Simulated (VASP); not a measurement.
# OsClF in VASP: relaxation of cell and atoms with PBE

Aim: the relaxation of cell and atoms of OsClF with PBE.

Everything below comes from runs of VASP 6.6.1. Logs are shortened: lines on timing, memory, paths and dates and some standing lists are left out, and cuts for length are marked.

**1. The cell of the first run**

The cell holds a slab with vacuum, 3 atoms: a = 2.870 Å, b = 2.870 Å, c = 18.000 Å, α = 90.00°, β = 90.00°, γ = 120.00°.

**2. Relaxation of cell and atoms, PBE**

File INCAR:

```
SYSTEM = OsClF
PREC = Accurate
ENCUT = 700
EDIFF = 1E-7
ISMEAR = -1
SIGMA = 0.02
LREAL = .False.
LASPH = .True.
NELM = 120
ALGO = Normal
ISIF = 3
LWAVE = .False.
LCHARG = .False.
LDIPOL = .True.
IDIPOL = 3
DIPOL = 0.5 0.5 0.500
GGA = PE
IBRION = 2
NSW = 80
EDIFFG = -0.005
GGA_COMPAT = .False.
NELMIN = 4
NELMDL = -8
LATTICE_CONSTRAINTS = .TRUE. .TRUE. .FALSE.
```

File KPOINTS:

```
Automatic mesh
0
Gamma
  12 12 1
  0 0 0
```

File POSCAR:

```
OsClF
1.0
    2.8695891300      0.0000000000      0.0000000000
   -1.4347945650      2.4851370850      0.0000000000
    0.0000000000      0.0000000000     18.0000000000
Os F Cl
1 1 1
Direct
    0.3333333333      0.6666666667      0.5000000000
    0.6666666667      0.3333333333      0.5778278767
    0.6666666667      0.3333333333      0.4221721233
```

Potentials or basis: VASP PAW PBE potentials, release 64 (Os, F, Cl).

Launch:

```console
$ cat potpaw_PBE.64/Os/POTCAR potpaw_PBE.64/F/POTCAR potpaw_PBE.64/Cl/POTCAR > POTCAR
$ mpirun -np 1 vasp_std > vasp.out
```

OUTCAR:

```text
SYSTEM = OsClF
   PREC = Accurate
   ENCUT = 700
   EDIFF = 1E-7
   ISMEAR = -1
   LREAL = .False.
   LASPH = .True.
   NELM = 120
   ISIF = 3
   GGA = PE
   IBRION = 2
   NSW = 80
   EDIFFG = -0.005
   NELMIN = 4
   NELMDL = -8

 ion  position               nearest neighbor table
   1  0.333  0.667  0.500-   2 2.17   3 2.17   2 2.17   3 2.17   2 2.17   3 2.17
   2  0.667  0.333  0.578-   1 2.17   1 2.17   1 2.17
   3  0.667  0.333  0.422-   1 2.17   1 2.17   1 2.17

  LATTYP: Found a hexagonal cell.
 ALAT       =     2.8695891300
 C/A-ratio  =     6.2726750014

  Lattice vectors:

 A1 = (   2.8695891300,   0.0000000000,   0.0000000000)
 A2 = (  -1.4347945650,   2.4851370850,   0.0000000000)
 A3 = (   0.0000000000,   0.0000000000,  18.0000000000)

Analysis of symmetry for initial positions (statically):
=====================================================================
 Subroutine PRICEL returns:
 Original cell was already a primitive cell.

 Routine SETGRP: Setting up the symmetry group for a
 hexagonal supercell.

 Subroutine GETGRP returns: Found  6 space group operations
 (whereof  6 operations were pure point group operations)
 out of a pool of 24 trial point group operations.

The static configuration has the point symmetry C_3v.

Analysis of symmetry for dynamics (positions and initial velocities):
=====================================================================
 Subroutine PRICEL returns:
 Original cell was already a primitive cell.

 Routine SETGRP: Setting up the symmetry group for a
 hexagonal supercell.

 Subroutine GETGRP returns: Found  6 space group operations
 (whereof  6 operations were pure point group operations)
 out of a pool of 24 trial point group operations.

The dynamic configuration has the point symmetry C_3v.

 Subroutine INISYM returns: Found  6 space group operations
 (whereof  6 operations are pure point group operations),
 and found     1 'primitive' translations

----------------------------------------------------------------------------------------

                                     Primitive cell

  volume of cell :     128.3638

  direct lattice vectors                    reciprocal lattice vectors
     2.869589130  0.000000000  0.000000000     0.348481945  0.201196144  0.000000000
    -1.434794565  2.485137085  0.000000000     0.000000000  0.402392289  0.000000000
     0.000000000  0.000000000 18.000000000     0.000000000  0.000000000  0.055555556

  length of vectors
     2.869589130  2.869589130 18.000000000     0.402392289  0.402392289  0.055555556

  position of ions in fractional coordinates (direct lattice)
     0.333333333  0.666666667  0.500000000
     0.666666667  0.333333333  0.577827877
     0.666666667  0.333333333  0.422172123

  ion indices of the primitive-cell ions
   primitive index   ion index
                 1           1
                 2           2
                 3           3

----------------------------------------------------------------------------------------

 KPOINTS: Automatic mesh

Automatic generation of k-mesh.
 Grid dimensions read from file:
 generate k-points for:   12   12    1

 Generating k-lattice:

  Cartesian coordinates                     Fractional coordinates (reciprocal lattice)
     0.029040162  0.016766345  0.000000000     0.083333333  0.000000000  0.000000000
     0.000000000  0.033532691  0.000000000     0.000000000  0.083333333  0.000000000
     0.000000000  0.000000000  0.055555556     0.000000000  0.000000000  1.000000000

  Length of vectors
     0.033532691  0.033532691  0.055555556

  Shift w.r.t. Gamma in fractional coordinates (k-lattice)
     0.000000000  0.000000000  0.000000000

 Subroutine IBZKPT returns following result:
 ===========================================

 Found     19 irreducible k-points:

 Following reciprocal coordinates:
            Coordinates               Weight
  0.000000  0.000000  0.000000      1.000000
  0.083333  0.000000  0.000000      6.000000
  0.166667  0.000000  0.000000      6.000000
  0.250000  0.000000  0.000000      6.000000
  0.333333  0.000000  0.000000      6.000000
  0.416667  0.000000  0.000000      6.000000
[... 11 lines left out ...]
  0.333333  0.250000  0.000000     12.000000
  0.333333  0.333333  0.000000      2.000000
   k-points           NKPTS =     19   k-points in BZ     NKDIM =     19   number of bands    NBANDS=     15
   number of dos      NEDOS =    301   number of ions     NIONS =      3
   total plane-waves  NPLWV = 125440
   dimension x,y,z NGX =    28 NGY =   28 NGZ =  160
   dimension x,y,z NGXF=    56 NGYF=   56 NGZF=  320
   ions per type =               1   1   1
   NGX,Y,Z   is equivalent  to a cutoff of  16.22, 16.22, 14.78 a.u.
   NGXF,Y,Z  is equivalent  to a cutoff of  32.44, 32.44, 29.55 a.u.
 SYSTEM =  OsClF
   PREC   = accura    normal or accurate (medium, high low for compatibility)
   ISTART =      0    job   : 0-new  1-cont  2-samecut
   ICHARG =      2    charge: 1-file 2-atom 10-const
   ISPIN  =      1    spin polarized calculation?
   LNONCOLLINEAR =      F non collinear calculations
   LSORBIT =      F    spin-orbit coupling
   LASPH  =      T    aspherical Exc in radial PAW
   ENCUT  =  700.0 eV  51.45 Ry    7.17 a.u.   6.19  6.19 38.83*2*pi/ulx,y,z
   NELM   =    120;   NELMIN=  4; NELMDL= -8     # of ELM steps
   EDIFF  = 0.1E-06   stopping-criterion for ELM
   LREAL  =      F    real-space projection
   EDIFFG = -.5E-02   stopping-criterion for IOM
   NSW    =     80    number of steps for IOM
   IBRION =      2    ionic relax: 0-MD 1-quasi-New 2-CG
   NFREE  =      1    steps in history (QN), initial steepest desc. (CG)
   ISIF   =      3    stress and relaxation
   ISYM   =      2    0-nonsym 1-usesym 2-fastsym
   POTIM  = 0.5000    time-step for ionic-motion
   TEBEG  =    0.0;   TEEND  =   0.0 temperature during run
   PSTRESS=    0.0 pullay stress
   NELECT =      22.0000    total number of electrons
   NUPDOWN=      -1.0000    fix difference up-down
   EMIN   =  10.00;   EMAX   =-10.00  energy-range for DOS
   EFERMI =   0.00;   METHOD = LEGACY
   ISMEAR =    -1;   SIGMA  =   0.02  broadening in eV -4-tet -1-fermi 0-gaus
   EFERMI_NEDOS =   21; number of points for ismear=-14 and -15
   IALGO  =     38    algorithm
   IMIX   =      4    mixing-type and parameters
     AMIX     =   0.40;   BMIX     =  1.00
     AMIX_MAG =   1.60;   BMIX_MAG =  1.00
  volume/ion in A,a.u.               =      42.79       288.75
  Fermi-wavevector in a.u.,A,eV,Ry     =   0.909358  1.718437 11.251091  0.826932
  Thomas-Fermi vector in A             =   2.033393
   LORBIT       =      0    0 simple, 1 ext, 2 COOP (PROOUT), +10 PAW based schemes
   GGA     = PE    functional components
   LHFCALC =     F    Hartree Fock is set to
   AEXX    =    0.0000 exact exchange contribution
   IVDW    =     0    specifies the selected vdW correction
   LEPSILON=     F    determine dielectric tensor
   LRPA    =     F    only Hartree local field effects (RPA)
 conjugate gradient relaxation of ions
 non-spin polarized calculation
  energy-cutoff  :      700.00
  volume of cell :      128.36
 maximum number of plane-waves:      5430
 NGX is ok and might be reduce to    28
   NGX = 13   NGY = 13   NGZ = 77

--------------------------------------- Ionic step        1  -------------------------------------------

 number of electron      21.9999998 magnetization

 Free energy of the ion-electron system (eV)
  ---------------------------------------------------
  ext. energy  EPLUGINS =         0.00000000
  ---------------------------------------------------
  free energy    TOTEN  =       -11.77190383 eV

  energy without entropy =      -11.76574403  energy(sigma->0) =      -11.76882393

------------------------ aborting loop because EDIFF is reached ----------------------------------------

  FORCE on cell =-STRESS in cart. coord.  units (eV):
  Direction    XX          YY          ZZ          XY          YZ          ZX
  --------------------------------------------------------------------------------------
  -------------------------------------------------------------------------------------
  Total       13.7361400     13.7361400     13.5565645      0.0000000      0.0000000      0.0000000
  in kB      171.4481156    171.4481156    169.2067382      0.0000000      0.0000000      0.0000000
  external PRESSURE =     170.7009898 kB  Pullay stress =       0.0000000 kB
[... 92 lines left out ...]
  FREE ENERGIE OF THE ION-ELECTRON SYSTEM (eV)
  ---------------------------------------------------
  free  energy   TOTEN  =       -13.3669056361 eV

  energy  without entropy=      -13.3590232239  energy(sigma->0) =      -13.36296443

[... ionic steps 4 to 30 ...]

--------------------------------------- Ionic step       31  -------------------------------------------

 number of electron      22.0000004 magnetization

------------------------ aborting loop because EDIFF is reached ----------------------------------------
[... 69 lines left out ...]
--------------------------------------- Ionic step       33  -------------------------------------------

 number of electron      22.0000003 magnetization

 dipolmoment           0.000000      0.000000      0.219522 electrons x Angstroem

 Free energy of the ion-electron system (eV)
  ---------------------------------------------------
  ext. energy  EPLUGINS =         0.00000000
  ---------------------------------------------------
  free energy    TOTEN  =       -13.87795342 eV

  energy without entropy =      -13.87794960  energy(sigma->0) =      -13.87795151

 E-fermi :  -2.6140     XC(G=0):  -3.4473

 val. band max:       -2.8274289067   @ k =   0.3333   0.1667   0.0000
 cond. band min:      -2.4450283781   @ k =   0.5000   0.0000   0.0000
 fundamental gap:      0.3824005285
 Fermi energy:        -2.6140298312

 k-point     1 :       0.0000    0.0000    0.0000
  band No.  band energies     occupation
      1     -25.0431      2.00000
      2     -21.8870      2.00000
      3     -10.9961      2.00000
      4      -9.9635      2.00000
      5      -9.9635      2.00000
      6      -6.6580      2.00000
      7      -6.6580      2.00000
      8      -6.2001      2.00000
      9      -3.7452      2.00000
     10      -3.7452      2.00000
     11      -3.5943      2.00000
     12      -1.7387      0.00000
     13      -1.7387      0.00000
     14      -1.6127      0.00000
[... 313 lines left out ...]
      4     -10.6608      2.00000
      5      -9.6716      2.00000
      6      -7.3513      2.00000
      7      -6.8907      2.00000
      8      -6.6049      2.00000
      9      -5.1145      2.00000
     10      -3.9691      2.00000
     11      -2.8993      2.00000
     12      -1.2447      0.00000
     13      -1.0656      0.00000
     14       2.6075      0.00000
     15       2.9381      0.00000

------------------------ aborting loop because EDIFF is reached ----------------------------------------

 vacuum level on the upper side and lower side of the slab       (xc-potential included)         1.934        -2.017

  FORCE on cell =-STRESS in cart. coord.  units (eV):
  Direction    XX          YY          ZZ          XY          YZ          ZX
  --------------------------------------------------------------------------------------
  -------------------------------------------------------------------------------------
  Total        0.0002100      0.0002100     -0.0265837      0.0000000      0.0000000      0.0000000
  in kB        0.0019261      0.0019261     -0.2438709      0.0000000      0.0000000      0.0000000
  external PRESSURE =      -0.0800063 kB  Pullay stress =       0.0000000 kB
[... 18 lines left out ...]
  FREE ENERGIE OF THE ION-ELECTRON SYSTEM (eV)
  ---------------------------------------------------
  free  energy   TOTEN  =       -13.8779534246 eV

  energy  without entropy=      -13.8779496020  energy(sigma->0) =      -13.87795151

 reached required accuracy - stopping structural energy minimisation

 vacuum level on the upper side and lower side of the slab         4.764         0.706
```

Run time: 41 min. Hardware: 1 thread of Intel Xeon Platinum 8259CL at 2.50GHz (Skylake/Cascade Lake), shared host; peak memory 0.42 GiB.

What came out:

| Quantity | Value |
| --- | --- |
| Free energy | -13.8780 eV |
| Relaxed cell | a = 3.347 Å, b = 3.347 Å, c = 18.000 Å, α = 90.00°, β = 90.00°, γ = 120.00° |
| Space group after relaxing (to 0.1 Å) | P3m1 (No. 156) |
| Energy gained by relaxing | 702.0 meV/atom |
| Ionic steps | 33 |
| Band gap on the k mesh | 0.38 eV (least direct gap 0.48 eV) |

The path:
```csv
step,energy change (eV),largest force (eV/Å),pressure (GPa),volume (Å³)
1,0.0000,5.4649,17.07,128.36
2,-0.4874,2.1110,-5.36,191.34
3,-1.5950,0.5688,-0.22,156.18
4,-1.5963,0.5566,-0.01,155.51
5,-1.5964,0.5458,0.18,154.94
6,-1.6146,0.2969,0.07,154.58
7,-1.6212,0.1531,0.01,154.21
8,-1.6212,0.1645,0.01,154.18
9,-1.6268,0.3735,-0.10,155.30
10,-1.6598,0.9007,-0.45,158.66
11,-1.8257,2.2194,-1.10,165.51
12,-1.9115,1.5832,-1.76,179.62
13,-1.9644,1.2290,-1.64,173.66
14,-1.9650,1.2510,-1.66,174.10
15,-1.9654,1.2552,-1.66,174.20
16,-1.9662,1.2678,-1.67,174.51
17,-1.9666,1.2928,-1.67,175.13
18,-1.9666,1.2840,-1.66,174.90
19,-1.9675,1.2813,-1.66,174.88
20,-1.9700,1.2728,-1.63,174.79
21,-1.9750,1.2559,-1.57,174.62
22,-1.9845,1.2216,-1.46,174.28
23,-2.0020,1.1507,-1.23,173.60
24,-2.0304,0.9990,-0.74,172.25
25,-2.0583,0.8221,0.34,169.55
26,-2.0747,0.5148,0.24,170.19
27,-2.0932,0.3352,0.06,171.49
28,-2.0951,0.4618,0.00,172.04
29,-2.1010,0.3268,-0.02,172.97
30,-2.1050,0.1688,-0.05,174.03
31,-2.1040,0.1602,-0.09,176.16
32,-2.1060,0.0426,-0.07,174.86
33,-2.1060,0.0015,-0.01,174.65
```

Final structure:
```yaml
crystal:
  lattice:
    - [3.34720, 0.00000, 0.00000]
    - [-1.67360, 2.89876, 0.00000]
    - [0.00000, 0.00000, 18.00000]
  atoms:
    - { symbol: Os, position: [0.33333, 0.66667, 0.49323] }
    - { symbol: F, position: [0.66667, 0.33333, 0.57738] }
    - { symbol: Cl, position: [0.66667, 0.33333, 0.42938] }
```

Caveat: the volume moved by over 15 % at a fixed basis, so the end points are rough; the relaxation moved the vacuum too, so the length across it says nothing of the material; spin-orbit coupling is left out, which moves the levels of the heavy elements.
